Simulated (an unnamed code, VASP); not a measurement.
One calculation of HfO2, two programs

The input INCAR:

```
SYSTEM = HfO2
  ALGO = Normal
  EDIFF = 1E-6
  ENCUT = 600
  GGA = PE
  GGA_COMPAT = .FALSE.
  ISIF = 2
  ISMEAR = 0
  LASPH = .TRUE.
  LCHARG = .FALSE.
  LREAL = .FALSE.
  LWAVE = .FALSE.
  NBANDS = 18
  NELM = 120
  PREC = Accurate
  SIGMA = 0.01
```

Contents of KPOINTS:

```
k-points
0
G
  4 4 4
  0 0 0
```

The input POSCAR:

```
HfO2
1.0
    3.6168510000      0.0000000000      0.0000000000
    1.8084255000      3.1322848477      0.0000000000
    1.8084255000      1.0440949492      2.9531464752
Hf O
1 2
Direct
    0.0000000000      0.0000000000      0.0000000000
    0.2500000000      0.2500000000      0.2500000000
    0.7500000000      0.7500000000      0.7500000000
```

Input for the unnamed code:

```yaml
crystal:
  lattice:
    a: 3.616851
    b: 3.616851
    c: 3.616851
    alpha: 60.0
    beta: 60.0
    gamma: 60.0
  atoms:
    - { symbol: Hf, position: [0.0, 0.0, 0.0] }
    - { symbol: O, position: [0.25, 0.25, 0.25] }
    - { symbol: O, position: [0.75, 0.75, 0.75] }
basis:
  ecutwfc: 470.0
kpoints:
  mp_grid:
    grid: [4, 4, 4]
    shift: [0.0, 0.0, 0.0]
hamiltonian:
  xc: pbe
scf:
  occupations:
    method: fixed
output:
  eigenvalues: true
```

Alike in both runs: task single point; functional PBE; k mesh 4 × 4 × 4; no spin polarisation.

```csv
,VASP,unnamed code
version,VASP 6.6.1,unnamed code
potentials or method,"VASP PAW PBE potentials, release 64 (Hf_pv, O), cutoff 600 eV","plane waves, PAW"
occupations,"gaussian, width 0.01 eV",fixed
valence electrons in the cell,22,38
```

|  | VASP | unnamed code | unnamed code less VASP |
| --- | --- | --- | --- |
| gap on the k mesh at the Fermi level (eV) | 3.73 | 3.72 | -0.009 |

VASP's potentials hold 22 valence electrons a cell and the unnamed code's 38, so a difference there can come from the potentials and not from the codes.

The k mesh is coarse, so the values compare programs but aren't converged. Neither program's run includes spin-orbit coupling.
